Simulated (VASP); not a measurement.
**SnO: single point with PBE+D3(BJ)**

The system is SnO.

```
Sn O
1.0
     3.83240    0.02272   -0.00949
    -0.02264    3.83338    0.03161
     0.01199   -0.03908    4.74699
Sn O
2 2
Direct
  0.51065 0.98565 0.24726
  0.01065 0.48564 0.75820
  0.01065 0.98565 0.00267
  0.51065 0.48565 0.00279
```

```yaml
Program: VASP 6.6.1
Task: single point
Functional: PBE
Dispersion: D3(BJ)
Potentials_or_basis: VASP PAW PBE potentials, release 64 (Sn_d, O)
Cutoff: 600 eV
k_mesh: 12 × 12 × 10
Occupations: fermi-dirac, width 0.15 eV
Spin: no spin polarisation
Dipole_correction: no
Further_INCAR_settings: ALGO = Normal; EDIFF = 1e-06; NBANDS = 28
```

```json
{"Pressure": "0.1 GPa", "Largest force": "0.077 eV/Å", "Band gap on the k mesh": "zero (bands 20 and 21 overlap by 0.04 eV)", "Dispersion energy per atom": "-0.236 eV"}
```

Forces on the atoms (eV/Å):
```
Sn   0.000 -0.001  0.077
Sn   0.000  0.001 -0.077
O    0.000  0.000  0.000
O    0.000  0.000  0.000
```

Levels at points of the mesh, in eV from the Fermi level:
```tsv
k point	band 18	band 19	band 20	band 21	band 22	band 23
(0.00, 0.00, 0.00)	-3.23	-3.23	-0.17	2.01	4.33	4.34
(0.50, 0.00, 0.00)	-4.87	-2.86	-2.86	3.13	3.13	5.62
(0.00, 0.50, 0.00)	-4.87	-2.86	-2.86	3.13	3.13	5.62
(0.50, 0.50, 0.00)	-2.58	-2.04	-2.04	-0.20	-0.20	4.37
(0.00, 0.00, 0.50)	-3.24	-3.15	-2.27	1.56	2.62	2.63
(0.50, 0.00, 0.50)	-4.82	-1.85	-1.85	2.54	2.54	5.09
(0.00, 0.50, 0.50)	-4.82	-1.85	-1.85	2.54	2.54	5.09
(0.50, 0.50, 0.50)	-2.93	-2.58	-2.58	2.15	2.15	4.08
```

Run time: 10 min on 1 thread of Oxide Virtual Turin-like Processor, with other jobs on the host, peak memory 0.61 GiB.

Caveat: semilocal functionals underestimate gaps, and a narrow one can read as zero; spin-orbit coupling is left out, which moves the levels of the heavy elements.
